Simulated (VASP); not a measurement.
Input of a VASP 6.6.1 run:

Contents of INCAR:

```
  ALGO = Normal
  EDIFF = 1E-6
  ENCUT = 500
  GGA = PE
  GGA_COMPAT = False
  ISIF = 2
  ISMEAR = 0
  LASPH = True
  LCHARG = True
  LELF = True
  LREAL = False
  LVHAR = True
  LWAVE = False
  NBANDS = 13
  NELM = 120
  PREC = Accurate
  SIGMA = 0.1
```

Contents of KPOINTS:

```
k-points
0
Gamma
  6 6 6
```

POSCAR

```
CsB
1.0
    3.4579913900      0.0000000000      0.0000000000
    0.0000000000      3.4579913900      0.0000000000
    0.0000000000      0.0000000000      3.4579913900
Cs B
1 1
Direct
    0.5000000000      0.5000000000      0.5000000000
    0.0000000000      0.0000000000      0.0000000000
```

Potentials or basis: VASP PAW PBE potentials, release 64 (Cs_sv, B).

Launch:

```sh
$ cat potpaw_PBE.64/Cs_sv/POTCAR potpaw_PBE.64/B/POTCAR > POTCAR
$ mpirun -np 1 vasp_std > vasp.out
```

Task: What does it give for the pressure?

Result: 14.7 GPa.

Task: Estimate the band gap on the k mesh.

Result: Zero (bands 6 and 7 overlap by 4.31 eV).

Caveat: the cell stands under pressure; spin-orbit coupling is left out, which moves the levels of the heavy elements.

The PBE single point behind this (2 atoms in its input) took 6.9 s of wall time on one MPI rank of Intel Xeon (Emerald Rapids). The host was shared with other jobs.
